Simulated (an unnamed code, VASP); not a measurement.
Bi in VASP and in the unnamed code

File INCAR:

```
SYSTEM = Bi
  PREC = Accurate
  ENCUT = 500
  EDIFF = 1E-6
  ISMEAR = 0
  SIGMA = 0.05
  LREAL = .False.
  LASPH = .True.
  NELM = 120
  ALGO = Normal
  ISIF = 2
  LWAVE = .False.
  LCHARG = .False.
  GGA = PE
  NBANDS = 14
  GGA_COMPAT = .False.
```

The input KPOINTS:

```
regular mesh
0
Gamma
  6 6 6
  0 0 0
```

Contents of POSCAR:

```
Bi
1.0
   -2.0472880309      2.0472880309      2.0472880309
    2.0472880309     -2.0472880309      2.0472880309
    2.0472880309      2.0472880309     -2.0472880309
Bi
1
Direct
    0.0000000000      0.0000000000      0.0000000000
```

Input for the unnamed code:

```yaml
crystal:
  lattice:
    - [-2.0472880309, 2.0472880309, 2.0472880309]
    - [2.0472880309, -2.0472880309, 2.0472880309]
    - [2.0472880309, 2.0472880309, -2.0472880309]
  atoms:
    - { symbol: Bi, position: [0.0, 0.0, 0.0] }
basis:
  ecutwfc: 420
  ecutrho_ratio: 4
kpoints:
  mp_grid: { grid: [6, 6, 6] }
hamiltonian:
  xc: pbe
scf:
  occupations: { method: gaussian, width: 0.05 }
output:
  forces: true
  stress: true
  eigenvalues: true
```

Alike in both runs: task single point; functional PBE; k mesh 6 × 6 × 6; occupations gaussian, width 0.05 eV; no spin polarisation.

|  | VASP | unnamed code |
| --- | --- | --- |
| version | VASP 6.6.1 | unnamed code |
| potentials or method | VASP PAW PBE potentials, release 64 (Bi_d) | scalar-relativistic, plane waves, PAW |
| plane-wave cutoff (eV) | 500 | 420 |
| valence electrons in the cell | 15 | 15 |

```csv
,VASP,unnamed code,unnamed code less VASP
gap on the k mesh at the Fermi level (eV),none,none,-
pressure (GPa),-3.5,-3.5,+0.06
```

A gap of «none» marks a metal or a gap that the smearing closes. The functional is the same, so the differences come from potentials, cutoffs and numerics.

The k mesh is coarse, so the values compare programs but aren't converged. Spin-orbit coupling is off throughout.
